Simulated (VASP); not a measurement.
Wanted: the native input for a VASP 6.6.1 run.

```
Task                   : single point
Functional             : PBE
Potentials or basis    : VASP PAW PBE potentials, release 64 (Fe_sv, Mn_sv, N)
Cutoff                 : 700 eV
k mesh                 : 11 × 11 × 4
Occupations            : fermi-dirac, width 0.05 eV
Spin                   : collinear spin, ferromagnetic start
Starting moments       : [3.0, 3.0, 4.0, 0.0, 0.0] μB
Dipole correction      : no
Further INCAR settings : ALGO = Normal; EDIFF = 1e-06; NBANDS = 40
```

The structure of MnFe2N2 lies in POSCAR:

```
MnFe2N2
1.0
    2.8941413859      0.0000000000      0.0000000000
   -1.4470706929      2.5063999623      0.0000000000
    0.0000000000      0.0000000000      6.2943681112
Fe Mn N
2 1 2
Direct
    0.3333333333      0.6666666667      0.8328020000
    0.6666666667      0.3333333333      0.1671980000
    0.0000000000      0.0000000000      0.5000000000
    0.3333333333      0.6666666667      0.2931870000
    0.6666666667      0.3333333333      0.7068130000
```

The input as run:

INCAR

```
SYSTEM = MnFe2N2
  PREC = Accurate
  ENCUT = 700
  EDIFF = 1E-6
  ISMEAR = -1
  SIGMA = 0.05
  LREAL = .FALSE.
  LASPH = .TRUE.
  NELM = 200
  ALGO = Normal
  ISIF = 2
  LWAVE = .FALSE.
  LCHARG = .TRUE.
  ISPIN = 2
  MAGMOM = 3 3 4 0 0
  LORBIT = 11
  LMAXMIX = 4
  GGA = PE
  LELF = .TRUE.
  LVHAR = .TRUE.
  NBANDS = 40
  GGA_COMPAT = .FALSE.
```

KPOINTS

```
Automatic mesh
0
G
  11 11 4
  0 0 0
```

Potentials or basis: VASP PAW PBE potentials, release 64 (Fe_sv, Mn_sv, N).

Launch:

```sh
$ cat potpaw_PBE.64/Fe_sv/POTCAR potpaw_PBE.64/Mn_sv/POTCAR potpaw_PBE.64/N/POTCAR > POTCAR
$ mpirun -np 1 vasp_std > vasp.out
```

It gave:

| Item | Value |
| --- | --- |
| Pressure | -2.9 GPa |
| Largest force | 0.059 eV/Å |
| Net moment | 2.76 μB per cell |
| Site moments | Fe +0.11; Mn +2.52; N -0.03 μB |
| Valence electrons inside the program's atomic spheres | Fe 13.86; Mn 12.95; N 3.69 |

Caveat: the run started ferromagnetic, and an antiferromagnetic order may lie lower in energy.

It took 5.5 min on 1 thread of Intel(R) Xeon(R) Platinum 8488C (Sapphire Rapids), with other jobs on the host, peak memory 0.39 GiB.
